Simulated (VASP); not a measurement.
# Li3TaO4 (I4/mmm) in VASP: single point with PBEsol

Aim: the single point of Li3TaO4 with PBEsol.

Program: VASP 6.6.1. These are calculated values, not measurements. Logs are shortened: lines on timing, memory, paths and dates and some standing lists are left out, and cuts for length are marked.

### Step 1. The cell of the first run

The structure is tetragonal, space group I4/mmm (No. 139). Conventional cell: a = 4.085 Å, b = 4.085 Å, c = 8.506 Å, α = 90.00°, β = 90.00°, γ = 90.00°. Within 2.7 Å of Li (site symmetry 4/mmm) lie 6 O at 2.04 to 2.33 Å. Li (site symmetry -4m2) has 6 O at 2.05 to 2.13 Å within 2.7 Å. Ta (site symmetry 4/mmm) has 6 O at 1.92 to 2.04 Å within 2.5 Å. O (site symmetry mmm) has 2 Ta at 2.04 Å and 4 Li at 2.04 to 2.13 Å and 8 O at 2.80 to 2.89 Å within 2.9 Å. O (site symmetry 4mm) has 1 Ta at 1.92 Å and 5 Li at 2.05 to 2.33 Å within 2.5 Å.

### Step 2. Single point, PBEsol

File INCAR:

```
PREC = Accurate
ENCUT = 520
EDIFF = 1E-7
ISMEAR = 0
SIGMA = 0.05
LREAL = False
LASPH = True
NELM = 100
ALGO = Normal
ISIF = 2
LWAVE = False
LCHARG = False
GGA = PS
NBANDS = 32
```

File KPOINTS:

```
Automatic mesh
0
Gamma
  10 10 10
```

File POSCAR:

```
Li3TaO4
1.0
   -2.0422644308      2.0422644308      4.2529592940
    2.0422644308     -2.0422644308      4.2529592940
    2.0422644308      2.0422644308     -4.2529592940
Li Ta O
3 1 4
Direct
    0.4999999654      0.4999999654      0.0000000000
    0.2499999239      0.7499998185      0.4999998945
    0.7499998185      0.2499999239      0.4999998945
    0.0000000000      0.0000000000      0.0000000000
    0.0000000000      0.4999998945      0.4999998945
    0.7744462790      0.7744462790      0.0000000000
    0.4999998945      0.0000000000      0.4999998945
    0.2255537694      0.2255537694      0.0000000000
```

Potentials or basis: VASP PAW PBE potentials, release 64 (Li_sv, Ta_pv, O).

Command:

```bash
$ cat potpaw_PBE.64/Li_sv/POTCAR potpaw_PBE.64/Ta_pv/POTCAR potpaw_PBE.64/O/POTCAR > POTCAR
$ mpirun -np 1 vasp_std > vasp.out
```

OUTCAR:

```text
PREC = Accurate
   ENCUT = 520
   EDIFF = 1E-7
   ISMEAR = 0
   LREAL = False
   LASPH = True
   NELM = 100
   ISIF = 2
   GGA = PS

 ion  position               nearest neighbor table
   1  0.500  0.500  0.000-   5 2.04   7 2.04   5 2.04   7 2.04   4 2.89   4 2.89   4 2.89   4 2.89

   2  0.250  0.750  0.500-   8 2.05   6 2.05   6 2.05   8 2.05   5 2.13   7 2.13   4 2.95   4 2.95
                             4 2.95   4 2.95
   3  0.750  0.250  0.500-   8 2.05   6 2.05   6 2.05   8 2.05   7 2.13   5 2.13   4 2.95   4 2.95
                             4 2.95   4 2.95
   4  0.000  0.000  0.000-   6 1.92   8 1.92   7 2.04   5 2.04   5 2.04   7 2.04   1 2.89   1 2.89
                             1 2.89   1 2.89   3 2.95   2 2.95   3 2.95   2 2.95   3 2.95   2 2.95
   5  0.000  0.500  0.500-   4 2.04   1 2.04   1 2.04   4 2.04   2 2.13   3 2.13
   6  0.774  0.774  0.000-   4 1.92   3 2.05   2 2.05   3 2.05   2 2.05
   7  0.500  0.000  0.500-   4 2.04   1 2.04   1 2.04   4 2.04   3 2.13   2 2.13
   8  0.226  0.226  0.000-   4 1.92   2 2.05   3 2.05   2 2.05   3 2.05

  LATTYP: Found a body centered tetragonal cell.
 ALAT       =     4.0845288616
 C/A-ratio  =     2.0824723919

  Lattice vectors:

 A1 = (  -2.0422644308,   2.0422644308,   4.2529592940)
 A2 = (   2.0422644308,  -2.0422644308,   4.2529592940)
 A3 = (   2.0422644308,   2.0422644308,  -4.2529592940)

Analysis of symmetry for initial positions (statically):
=====================================================================
 Subroutine PRICEL returns:
 Original cell was already a primitive cell.

 Routine SETGRP: Setting up the symmetry group for a
 body centered tetragonal supercell.

 Subroutine GETGRP returns: Found 16 space group operations
 (whereof 16 operations were pure point group operations)
 out of a pool of 16 trial point group operations.

The static configuration has the point symmetry D_4h.

Analysis of symmetry for dynamics (positions and initial velocities):
=====================================================================
 Subroutine PRICEL returns:
 Original cell was already a primitive cell.

 Routine SETGRP: Setting up the symmetry group for a
 body centered tetragonal supercell.

 Subroutine GETGRP returns: Found 16 space group operations
 (whereof 16 operations were pure point group operations)
 out of a pool of 16 trial point group operations.

The dynamic configuration has the point symmetry D_4h.

[... 114 lines left out ...]
   IBRION =     -1    ionic relax: 0-MD 1-quasi-New 2-CG
   NFREE  =      0    steps in history (QN), initial steepest desc. (CG)
   ISIF   =      2    stress and relaxation
   ISYM   =      2    0-nonsym 1-usesym 2-fastsym
   POTIM  = 0.5000    time-step for ionic-motion
   TEBEG  =    0.0;   TEEND  =   0.0 temperature during run
   PSTRESS=    0.0 pullay stress
   NELECT =      44.0000    total number of electrons
   NUPDOWN=      -1.0000    fix difference up-down
   EMIN   =  10.00;   EMAX   =-10.00  energy-range for DOS
   EFERMI =   0.00;   METHOD = LEGACY
   ISMEAR =     0;   SIGMA  =   0.05  broadening in eV -4-tet -1-fermi 0-gaus
   EFERMI_NEDOS =   21; number of points for ismear=-14 and -15
   IALGO  =     38    algorithm
   IMIX   =      4    mixing-type and parameters
     AMIX     =   0.40;   BMIX     =  1.00
     AMIX_MAG =   1.60;   BMIX_MAG =  1.00
  volume/ion in A,a.u.               =       8.87        59.85
  Fermi-wavevector in a.u.,A,eV,Ry     =   1.396049  2.638150 26.517114  1.948953
  Thomas-Fermi vector in A             =   2.519441
   LORBIT       =      0    0 simple, 1 ext, 2 COOP (PROOUT), +10 PAW based schemes
   GGA     = PS    functional components
   LHFCALC =     F    Hartree Fock is set to
   AEXX    =    0.0000 exact exchange contribution
   IVDW    =     0    specifies the selected vdW correction
   LEPSILON=     F    determine dielectric tensor
   LRPA    =     F    only Hartree local field effects (RPA)
 non-spin polarized calculation
 Gauss-broadening in eV      SIGMA  =   0.05
  energy-cutoff  :      520.00
  volume of cell :       70.95
 maximum number of plane-waves:      1936
 NGX is ok and might be reduce to    40

 number of electron      44.0000002 magnetization

 Free energy of the ion-electron system (eV)
  ---------------------------------------------------
  ext. energy  EPLUGINS =         0.00000000
  ---------------------------------------------------
  free energy    TOTEN  =       -59.20793124 eV

  energy without entropy =      -59.20793124  energy(sigma->0) =      -59.20793124

 E-fermi :   2.9310     XC(G=0): -11.2768

 val. band max:        2.6892389009   @ k =   0.4000   0.4000   0.1000
 cond. band min:       4.2254768907   @ k =   0.0000   0.0000   0.0000
 fundamental gap:      1.5362379899
 Fermi energy:         2.9309901183

 k-point     1 :       0.0000    0.0000    0.0000
  band No.  band energies     occupation
      1     -40.1455      2.00000
      2     -39.1705      2.00000
      3     -39.1365      2.00000
      4     -31.5563      2.00000
      5     -31.5563      2.00000
      6     -31.3623      2.00000
[... 829 lines left out ...]
     31      14.2153      0.00000
     32      15.4990      0.00000

 [... further k-points ...]

------------------------ aborting loop because EDIFF is reached ----------------------------------------

  FORCE on cell =-STRESS in cart. coord.  units (eV):
  Direction    XX          YY          ZZ          XY          YZ          ZX
  --------------------------------------------------------------------------------------
  -------------------------------------------------------------------------------------
  Total        0.1910910      0.1910910      0.6442289      0.0000000      0.0000000      0.0000000
  in kB        4.3149478      4.3149478     14.5470742      0.0000000      0.0000000      0.0000000
  external PRESSURE =       7.7256566 kB  Pullay stress =       0.0000000 kB

 VOLUME and BASIS-vectors are now :
 -----------------------------------------------------------------------------
  energy-cutoff  :      520.00
  volume of cell :       70.95
      direct lattice vectors                 reciprocal lattice vectors
    -2.042264431  2.042264431  4.252959294     0.000000000  0.244826278  0.117565198
     2.042264431 -2.042264431  4.252959294     0.244826278  0.000000000  0.117565198
     2.042264431  2.042264431 -4.252959294     0.244826278  0.244826278  0.000000000

 POSITION                                       TOTAL-FORCE (eV/Angst)
 -----------------------------------------------------------------------------------
      0.00000      0.00000      4.25296        -0.000000     -0.000000     -0.000000
      2.04226     -0.00000      2.12648        -0.000000     -0.000000      0.000000
     -0.00000      2.04226      2.12648        -0.000000     -0.000000      0.000000
      0.00000      0.00000      0.00000        -0.000000     -0.000000      0.000000
      2.04226      0.00000      0.00000        -0.000000     -0.000000      0.000000
      0.00000      0.00000      6.58738         0.000000      0.000000     -0.193106
      0.00000      2.04226      0.00000        -0.000000     -0.000000     -0.000000
      0.00000      0.00000      1.91854         0.000000      0.000000      0.193106
 -----------------------------------------------------------------------------------
    total drift:                                0.000559      0.000559      0.000178

  FREE ENERGIE OF THE ION-ELECTRON SYSTEM (eV)
  ---------------------------------------------------
  free  energy   TOTEN  =       -59.2079312403 eV

  energy  without entropy=      -59.2079312403  energy(sigma->0) =      -59.20793124
```

OSZICAR:

```text
N       E                     dE             d eps       ncg     rms          rms(c)
DAV:   1     0.361427522643E+03    0.36143E+03   -0.23038E+04  6528   0.150E+03
DAV:   2    -0.385178569393E+02   -0.39995E+03   -0.38380E+03  7792   0.411E+02
DAV:   3    -0.669521579863E+02   -0.28434E+02   -0.28273E+02  9680   0.970E+01
DAV:   4    -0.688321290682E+02   -0.18800E+01   -0.18732E+01  9960   0.204E+01
DAV:   5    -0.688930890449E+02   -0.60960E-01   -0.60958E-01  8864   0.313E+00    0.355E+01
DAV:   6    -0.594559263317E+02    0.94372E+01   -0.29755E+01  7416   0.369E+01    0.125E+01
DAV:   7    -0.593183608788E+02    0.13757E+00   -0.22449E+00  8456   0.803E+00    0.927E+00
DAV:   8    -0.592685926547E+02    0.49768E-01   -0.85405E-01  7952   0.617E+00    0.424E+00
DAV:   9    -0.592104146778E+02    0.58178E-01   -0.13142E-01  7936   0.242E+00    0.628E-01
DAV:  10    -0.592077583422E+02    0.26563E-02   -0.24020E-02  9040   0.852E-01    0.212E-01
DAV:  11    -0.592079173501E+02   -0.15901E-03   -0.16406E-03  9256   0.238E-01    0.116E-01
DAV:  12    -0.592079237950E+02   -0.64450E-05   -0.12954E-04  8472   0.792E-02    0.463E-02
DAV:  13    -0.592079314277E+02   -0.76327E-05   -0.34344E-05  9712   0.386E-02    0.720E-03
DAV:  14    -0.592079312317E+02    0.19605E-06   -0.50080E-06  8440   0.135E-02    0.447E-03
DAV:  15    -0.592079312403E+02   -0.86575E-08   -0.60423E-07  7488   0.486E-03
   1 F= -.59207931E+02 E0= -.59207931E+02  d E =-.907292E-14
```

Run time: 3.8 min. Hardware: 1 thread of Intel Xeon Platinum 8375C at 2.90GHz (Ice Lake), shared host; peak memory 0.36 GiB.

What came out:

- Free energy: -59.2079 eV
- Largest force: 0.193 eV/Å
- Band gap on the k mesh: 1.54 eV (least direct gap 1.59 eV)

Forces in eV/Å, atoms in the order of the input:
```
Li   0.000  0.000  0.000
Li   0.000  0.000  0.000
Li   0.000  0.000  0.000
Ta   0.000  0.000  0.000
O    0.000  0.000  0.000
O    0.000  0.000 -0.193
O    0.000  0.000  0.000
O    0.000  0.000  0.193
```

Caveat: the cutoff is under 1.25 times the usual one of these potentials, so pressure, stress and relaxed cells hold a basis-set (Pulay) error; the PAW data sets were made with another functional, which shifts forces and pressure a little; spin-orbit coupling is left out, which moves the levels of the heavy elements. A k mesh can miss the band edges.
